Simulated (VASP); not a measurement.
Wanted: the native input for a VASP 6.6.1 run.

| Quantity | Value |
| --- | --- |
| Task | single point |
| Functional | PBE |
| Potentials or basis | VASP PAW PBE potentials, release 64 (Pd, Pt, Se) |
| Cutoff | 500 eV |
| k mesh | 4 × 4 × 2 |
| Occupations | gaussian, width 0.15 eV |
| Spin | no spin polarisation |
| Dipole correction | no |
| Further INCAR settings | ALGO = Normal; EDIFF = 1e-06; NBANDS = 24 |

The structure of PdPtSe2 lies in POSCAR:

```
PdPtSe2
1.0
    3.8672991582      0.0000000000      0.0000000000
    0.0000000000      3.8672991582      0.0000000000
    0.0000000000      0.0000000000      5.1229204454
Pd Pt Se
1 1 2
Direct
    0.0000000000      0.0000000000      0.5000000000
    0.5000000000      0.5000000000      0.5000000000
    0.0000000000      0.0000000000      0.0000000000
    0.5000000000      0.5000000000      0.0000000000
```

The cell was generated, and may not be a known phase.

The input as run:

INCAR

```
PREC = Accurate
ENCUT = 500
EDIFF = 1E-6
ISMEAR = 0
SIGMA = 0.15
LREAL = False
LASPH = True
NELM = 120
ALGO = Normal
ISIF = 2
LWAVE = False
LCHARG = False
GGA = PE
NBANDS = 24
GGA_COMPAT = False
```

KPOINTS

```
Automatic mesh
0
Gamma
  4 4 2
```

Potentials or basis: VASP PAW PBE potentials, release 64 (Pd, Pt, Se).

Command:

```sh
$ cat potpaw_PBE.64/Pd/POTCAR potpaw_PBE.64/Pt/POTCAR potpaw_PBE.64/Se/POTCAR > POTCAR
$ mpirun -np 1 vasp_std > vasp.out
```

It gave:

```
Pressure               : -0.1 GPa
Band gap on the k mesh : zero (bands 16 and 17 overlap by 4.02 eV)
```

Caveat: the k points lie up to 0.61 Å⁻¹ apart, too coarse for converged energies and pressures of a metal; spin-orbit coupling is left out, which moves the levels of the heavy elements.

Run time: 37 s on 1 thread of Intel Xeon 8259CL, on a shared host, peak memory 0.18 GiB.
